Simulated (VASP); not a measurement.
Write the native input for VASP 6.6.1 that does the following.

| Item | Value |
| --- | --- |
| Task | single point |
| Functional | LDA |
| Potentials or basis | VASP PAW LDA potentials, release 64 (Ir) |
| Cutoff | 520 eV |
| k mesh | 16 × 16 × 12 |
| Occupations | gaussian, width 0.15 eV |
| Spin | no spin polarisation |
| Dipole correction | no |
| Further INCAR settings | ALGO = Fast; EDIFF = 1e-06; NBANDS = 16 |

The structure of Ir lies in POSCAR:

```
Ir
1.0
    0.0000000000     -1.9054060557     -1.9054060557
    0.0000000000      1.9054060557     -1.9054060557
    3.8108121114      0.0000000000      0.0000000000
Ir
2
Direct
    0.5251914808      0.4748085192      0.4887687982
   -0.0251914808      0.0251914808      0.0112312018
```

This cell differs from its parent crystal: atoms displaced along several vibrational modes.

One way to write it, as run:

INCAR

```
SYSTEM = Ir
ALGO = Fast
EDIFF = 1E-6
ENCUT = 520
ISIF = 2
ISMEAR = 0
LASPH = .True.
LCHARG = .True.
LELF = .True.
LREAL = .False.
LVHAR = .True.
LWAVE = .False.
NBANDS = 16
NELM = 100
PREC = Accurate
SIGMA = 0.15
```

KPOINTS

```
k-points
0
Gamma
  16 16 12
  0 0 0
```

Potentials or basis: VASP PAW LDA potentials, release 64 (Ir).

Run with:

```bash
$ cat potpaw_LDA.64/Ir/POTCAR > POTCAR
$ mpirun -np 1 vasp_std > vasp.out
```

Results of the run:

- Pressure: 8.2 GPa
- Largest force: 2.174 eV/Å
- Band gap on the k mesh: zero (bands 9 and 10 overlap by 3.01 eV)

Caveat: the cell differs from its parent crystal (atoms displaced along several vibrational modes); the stress differs along the axes, from 2 to 11 GPa; spin-orbit coupling is left out, which moves the levels of the heavy elements; forces of over 1 eV/Å act on the atoms, so gaps and moduli don't describe the material at rest.

It took 4.4 min on 1 thread of Intel(R) Xeon(R) Platinum 8488C (Sapphire Rapids), with other jobs on the host, peak memory 0.39 GiB.
